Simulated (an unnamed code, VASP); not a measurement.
This is a calculation of Ti for the unnamed code.

input.yaml

```yaml
crystal:
  lattice:
    - [2.95, 0.0, 0.0]
    - [-1.475, 2.5547749412, 0.0]
    - [0.0, 0.0, 4.68]
  atoms:
    - { symbol: Ti, position: [0.6666666667, 0.3333333333, 0.75] }
    - { symbol: Ti, position: [0.3333333333, 0.6666666667, 0.25] }
kpoints:
  mp_grid: { grid: [10, 10, 6] }
scf:
  occupations: { method: fermi_dirac, width: 0.05 }
hamiltonian:
  xc: rpbe
  dispersion: d3bj
  pseudopotentials: { kind: all_electron, lapw: { basis_error: 0.001 } }
output:
  forces: true
  stress: true
relax:
  f_tol: 0.005
  max_steps: 60
  cell: {}
```

Potentials or basis: all-electron LAPW, scalar-relativistic.

Command:

```console
$ dft run input.yaml --threads 1 --pin off --max-ram 3072MiB --backend cpu --events-out ev --progress --plain --runs-dir out
```

Q: Translate it to VASP 6.6.1. Potentials there: VASP PAW PBE potentials, release 64 (Ti_sv).

A: As run (the cutoff follows the program's own potentials):

Contents of INCAR:

```
PREC     = Accurate       # precision mode
ENCUT    = 600            # plane-wave cutoff, eV
EDIFF    = 1E-6           # SCF threshold, eV
ISMEAR   = -1             # smearing method
SIGMA    = 0.05           # smearing width, eV
LREAL    = False          # projectors in reciprocal space
LASPH    = True           # aspherical terms in the spheres
NELM     = 100            # most SCF steps
ALGO     = Normal         # electronic algorithm
ISIF     = 3              # what is computed and relaxed
LWAVE    = False          # write WAVECAR
LCHARG   = False          # write CHGCAR
GGA      = RP             # functional
IVDW     = 12             # dispersion correction
IBRION   = 2              # ionic algorithm
NSW      = 80             # ionic steps
EDIFFG   = -0.005         # ionic threshold
```

Contents of KPOINTS:

```
Automatic mesh
0
Gamma
  10 10 6
```

The input POSCAR:

```
Ti
1.0
    2.9500000000      0.0000000000      0.0000000000
   -1.4750000000      2.5547749412      0.0000000000
    0.0000000000      0.0000000000      4.6800000000
Ti
2
Direct
    0.6666666667      0.3333333333      0.7500000000
    0.3333333333      0.6666666667      0.2500000000
```

Potentials or basis: VASP PAW PBE potentials, release 64 (Ti_sv).

The run is started by

```bash
$ cat potpaw_PBE.64/Ti_sv/POTCAR > POTCAR
$ mpirun -np 1 vasp_std > vasp.out
```

Both were run:

|  | VASP | unnamed code | unnamed code less VASP |
| --- | --- | --- | --- |
| relaxed volume (Å³/atom) | 12.93 | 13.01 | +0.076 |
| relaxed length of the cell vector where the two differ most in proportion (Å) | 2.648 | 2.654 | +0.0062 |

VASP's potentials were made for PBE, not for RPBE. The unnamed code ran all-electron here, and VASP with PAW potentials.

Noted on VASP's run: the volume moved by over 15 %. Noted on the unnamed code's run: the volume moved by over 15 %.

Cost of the runs:

|  | unnamed code | VASP |
| --- | --- | --- |
| wall time | 29 s | not given |
| run on | 1 thread | 1 core |
| processor | Arm Neoverse V1 | Intel Xeon Platinum 8259CL (Skylake/Cascade Lake) |
| launch command | `dft run input.yaml --threads 1 --pin off --max-ram 3072MiB --backend cpu --events-out ev --progress --plain --runs-dir out` | `mpirun -np 1 vasp_std > vasp.out` |

Each time is that of a single run on a shared host, so it is rough. The unnamed code's time covers its whole relaxation, of 6 steps. The unnamed code was a development build.
